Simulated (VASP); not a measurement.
# Lu (Im-3m) in VASP: settings compared

The runs below take Lu through relaxation of cell and atoms, single point, with r2SCAN+rVV10, PBE+D3(BJ), r2SCAN0.

Everything below comes from runs of VASP 6.6.1. Logs are shortened: lines on timing, memory, paths and dates and some standing lists are left out, and cuts for length are marked.

## 1. The cell of the first run

Symmetry: Im-3m, No. 229, cubic system. Conventional cell: a = 3.908 Å, b = 3.908 Å, c = 3.908 Å, α = 90.00°, β = 90.00°, γ = 90.00°. Lu (site symmetry m-3m) has 14 Lu at 3.38 to 3.91 Å within 4.4 Å.

This isn't the form of Lu at room conditions, which is hcp.

## 2. Relaxation of cell and atoms, r2SCAN+rVV10

Contents of POSCAR:

```
Lu
1.0
   -1.9541071088      1.9541071088      1.9541071088
    1.9541071088     -1.9541071088      1.9541071088
    1.9541071088      1.9541071088     -1.9541071088
Lu
1
Direct
    0.0000000000      0.0000000000      0.0000000000
```

Contents of INCAR.step1:

```
SYSTEM = Lu
PREC = Accurate
ENCUT = 600
ISMEAR = -1
SIGMA = 0.05
LREAL = .FALSE.
LASPH = .TRUE.
NELM = 60
GGA = PE
ALGO = Normal
EDIFF = 1E-4
LWAVE = .TRUE.
LCHARG = .FALSE.
```

Contents of INCAR.step2:

```
SYSTEM = Lu
PREC = Accurate
ENCUT = 600
EDIFF = 1E-7
ISMEAR = -1
SIGMA = 0.05
LREAL = .FALSE.
LASPH = .TRUE.
NELM = 60
ALGO = Normal
ISIF = 3
LWAVE = .FALSE.
LCHARG = .FALSE.
METAGGA = R2SCAN
LMIXTAU = .TRUE.
LUSE_VDW = .TRUE.
IVDW_NL = 2
BPARAM = 11.95
CPARAM = 0.0093
IBRION = 2
NSW = 60
EDIFFG = -0.01
ISTART = 1
```

Contents of KPOINTS:

```
Automatic mesh
0
G
  10 10 10
  0 0 0
```

Potentials or basis: VASP PAW PBE potentials, release 64 (Lu).

Run with:

```console
cat potpaw_PBE.64/Lu/POTCAR > POTCAR
cp INCAR.step1 INCAR
mpirun -np 1 vasp_std > vasp.out
cp INCAR.step2 INCAR
mpirun -np 1 vasp_std > vasp.out
```

OUTCAR:

```text
SYSTEM = Lu
   PREC = Accurate
   ENCUT = 600
   EDIFF = 1E-7
   ISMEAR = -1
   LREAL = .FALSE.
   LASPH = .TRUE.
   NELM = 60
   ISIF = 3
   METAGGA = R2SCAN
   IVDW_NL = 2
   BPARAM = 11.95
   IBRION = 2
   NSW = 60
   EDIFFG = -0.01
   ISTART = 1

 ion  position               nearest neighbor table
   1  0.000  0.000  0.000-

  LATTYP: Found a body centered cubic cell.
 ALAT       =     3.9082142176

  Lattice vectors:

 A1 = (  -1.9541071088,   1.9541071088,   1.9541071088)
 A2 = (   1.9541071088,  -1.9541071088,   1.9541071088)
 A3 = (   1.9541071088,   1.9541071088,  -1.9541071088)

Analysis of symmetry for initial positions (statically):
=====================================================================
 Subroutine PRICEL returns:
 Original cell was already a primitive cell.

 Routine SETGRP: Setting up the symmetry group for a
 body centered cubic supercell.

 Subroutine GETGRP returns: Found 48 space group operations
 (whereof 48 operations were pure point group operations)
 out of a pool of 48 trial point group operations.

The static configuration has the point symmetry O_h .

Analysis of symmetry for dynamics (positions and initial velocities):
=====================================================================
 Subroutine PRICEL returns:
 Original cell was already a primitive cell.

 Routine SETGRP: Setting up the symmetry group for a
 body centered cubic supercell.

 Subroutine GETGRP returns: Found 48 space group operations
 (whereof 48 operations were pure point group operations)
 out of a pool of 48 trial point group operations.

The dynamic configuration has the point symmetry O_h .

 Subroutine INISYM returns: Found 48 space group operations
 (whereof 48 operations are pure point group operations),
 and found     1 'primitive' translations

----------------------------------------------------------------------------------------

                                     Primitive cell

  volume of cell :      29.8473

  direct lattice vectors                    reciprocal lattice vectors
    -1.954107109  1.954107109  1.954107109     0.000000000  0.255871338  0.255871338
     1.954107109 -1.954107109  1.954107109     0.255871338  0.000000000  0.255871338
     1.954107109  1.954107109 -1.954107109     0.255871338  0.255871338  0.000000000

[... 84 lines left out ...]
   NSW    =     60    number of steps for IOM
   IBRION =      2    ionic relax: 0-MD 1-quasi-New 2-CG
   NFREE  =      1    steps in history (QN), initial steepest desc. (CG)
   ISIF   =      3    stress and relaxation
   ISYM   =      2    0-nonsym 1-usesym 2-fastsym
   POTIM  = 0.5000    time-step for ionic-motion
   TEBEG  =    0.0;   TEEND  =   0.0 temperature during run
   PSTRESS=    0.0 pullay stress
   NELECT =      25.0000    total number of electrons
   NUPDOWN=      -1.0000    fix difference up-down
   EMIN   =  10.00;   EMAX   =-10.00  energy-range for DOS
   EFERMI =   0.00;   METHOD = LEGACY
   ISMEAR =    -1;   SIGMA  =   0.05  broadening in eV -4-tet -1-fermi 0-gaus
   EFERMI_NEDOS =   21; number of points for ismear=-14 and -15
   IALGO  =     38    algorithm
   IMIX   =      4    mixing-type and parameters
     AMIX     =   0.40;   BMIX     =  1.00
     AMIX_MAG =   1.60;   BMIX_MAG =  1.00
  volume/ion in A,a.u.               =      29.85       201.42
  Fermi-wavevector in a.u.,A,eV,Ry     =   1.543191  2.916209 32.401456  2.381440
  Thomas-Fermi vector in A             =   2.648889
   LORBIT       =      0    0 simple, 1 ext, 2 COOP (PROOUT), +10 PAW based schemes
   METAGGA = R2SCAN    functional components
   LHFCALC =     F    Hartree Fock is set to
   AEXX    =    0.0000 exact exchange contribution
   IVDW_NL    =     2    kernel type
   BPARAM     =11.9500
   IVDW    =     0    specifies the selected vdW correction
   LEPSILON=     F    determine dielectric tensor
   LRPA    =     F    only Hartree local field effects (RPA)
 conjugate gradient relaxation of ions
 non-spin polarized calculation
  energy-cutoff  :      600.00
  volume of cell :       29.85
 maximum number of plane-waves:      1007
   NGX = 13   NGY = 13   NGZ = 13

--------------------------------------- Ionic step        1  -------------------------------------------

 number of electron      24.9999996 magnetization

 Free energy of the ion-electron system (eV)
  ---------------------------------------------------
  ext. energy  EPLUGINS =         0.00000000
  ---------------------------------------------------
  free energy    TOTEN  =       -37.18781110 eV

  energy without entropy =      -37.17203556  energy(sigma->0) =      -37.17992333

------------------------ aborting loop because EDIFF is reached ----------------------------------------

  FORCE on cell =-STRESS in cart. coord.  units (eV):
  Direction    XX          YY          ZZ          XY          YZ          ZX
  --------------------------------------------------------------------------------------
  -------------------------------------------------------------------------------------
  Total       -0.1866820     -0.1866820     -0.1866820     -0.0000000      0.0000000      0.0000000
  in kB      -10.0209281    -10.0209281    -10.0209281     -0.0000000      0.0000000      0.0000000
  external PRESSURE =     -10.0209281 kB  Pullay stress =       0.0000000 kB
[... 92 lines left out ...]
--------------------------------------- Ionic step        4  -------------------------------------------

 number of electron      24.9999992 magnetization

 Free energy of the ion-electron system (eV)
  ---------------------------------------------------
  ext. energy  EPLUGINS =         0.00000000
  ---------------------------------------------------
  free energy    TOTEN  =       -37.18964706 eV

  energy without entropy =      -37.17442717  energy(sigma->0) =      -37.18203712

 E-fermi :   2.3098     XC(G=0): -11.6276

 val. band max:        2.2582660474   @ k =   0.3000   0.2000  -0.0000
 cond. band min:       2.3539478323   @ k =   0.2000   0.2000   0.1000
 fundamental gap:      0.0956817849
 Fermi energy:         2.3098099643

 k-point     1 :       0.0000    0.0000    0.0000
  band No.  band energies     occupation
      1     -55.7756      2.00000
      2     -25.5323      2.00000
      3     -25.5323      2.00000
      4     -25.5323      2.00000
      5      -4.1278      2.00000
      6      -3.0375      2.00000
[... 433 lines left out ...]
      3     -25.6567      2.00000
      4     -25.5713      2.00000
      5      -3.0231      2.00000
      6      -2.9989      2.00000
[... 8 lines left out ...]
     15       5.7942      0.00000
     16       7.2066      0.00000

 [... further k-points ...]
[... 5 lines left out ...]
  --------------------------------------------------------------------------------------
  -------------------------------------------------------------------------------------
  Total        0.0016317      0.0016317      0.0016317      0.0000000     -0.0000000      0.0000000
  in kB        0.0898459      0.0898459      0.0898459      0.0000000     -0.0000000      0.0000000
  external PRESSURE =       0.0898459 kB  Pullay stress =       0.0000000 kB
[... 16 lines left out ...]
  FREE ENERGIE OF THE ION-ELECTRON SYSTEM (eV)
  ---------------------------------------------------
  free  energy   TOTEN  =       -37.1896470616 eV

  energy  without entropy=      -37.1744271716  energy(sigma->0) =      -37.18203712

 reached required accuracy - stopping structural energy minimisation
```

OUTCAR.step1:

```text
SYSTEM = Lu
   PREC = Accurate
   ENCUT = 600
   ISMEAR = -1
   LREAL = .FALSE.
   LASPH = .TRUE.
[... 672 lines left out ...]
 -----------------------------------------------------------------------------------
      0.00000      0.00000      0.00000         0.000000     -0.000000      0.000000
 -----------------------------------------------------------------------------------
    total drift:                               -0.000000     -0.000000     -0.000000

  FREE ENERGIE OF THE ION-ELECTRON SYSTEM (eV)
  ---------------------------------------------------
  free  energy   TOTEN  =        -4.3889633812 eV

  energy  without entropy=       -4.3698826709  energy(sigma->0) =       -4.37942303
```

It took 6 min on 1 thread of Intel Xeon 6975P-C (Granite Rapids), shared host; peak memory 0.29 GiB.

Results:

| Item | Value |
| --- | --- |
| Free energy | -37.1896 eV |
| Relaxed volume | 29.10 Å³/atom |
| Relaxed cell | a = 3.356 Å, b = 3.356 Å, c = 3.356 Å, α = 109.47°, β = 109.47°, γ = 109.47° |
| Space group after relaxing (to 0.1 Å) | Im-3m (No. 229) |
| Energy gained by relaxing | 1.8 meV/atom |
| Ionic steps | 4 |
| Pressure after relaxing | 0.0 GPa |
| Band gap on the k mesh | zero (an odd number of electrons rules out a gap without spin polarisation) |

Step by step:
| step | energy change (eV) | largest force (eV/Å) | pressure (GPa) | volume (Å³) |
| --- | --- | --- | --- | --- |
| 1 | 0.0000 | 0.0000 | -1.00 | 29.85 |
| 2 | -0.0018 | 0.0000 | 0.09 | 29.05 |
| 3 | -0.0019 | 0.0000 | -0.13 | 29.17 |
| 4 | -0.0018 | 0.0000 | 0.01 | 29.10 |

Final structure:
```
CELL_PARAMETERS angstrom
-1.93762 1.93762 1.93762
1.93762 -1.93762 1.93762
1.93762 1.93762 -1.93762
ATOMIC_POSITIONS crystal
Lu 0.00000 0.00000 0.00000
```

Levels at points of the mesh, in eV from the Fermi level:
```csv
k point,band 8,band 9,band 10,band 11,band 12,band 13,band 14,band 15,band 16
"(0.00, 0.00, 0.00)",-5.35,-5.25,-5.25,-5.25,-5.23,2.47,2.47,2.47,4.65
"(0.50, 0.00, 0.00)",-5.28,-5.26,-5.26,-5.24,-2.57,0.34,0.58,4.50,5.46
"(0.50, 0.50, 0.50)",-5.30,-5.25,-5.25,-5.25,-1.64,-1.64,6.04,6.04,6.04
```

Caveat: the PAW data sets were made with another functional, which shifts forces and pressure a little; spin-orbit coupling is left out, which moves the levels of the heavy elements.

(Continued in part 2 of 2.)

The gap in the log of VASP goes by the Fermi energy; the results here count the filled bands.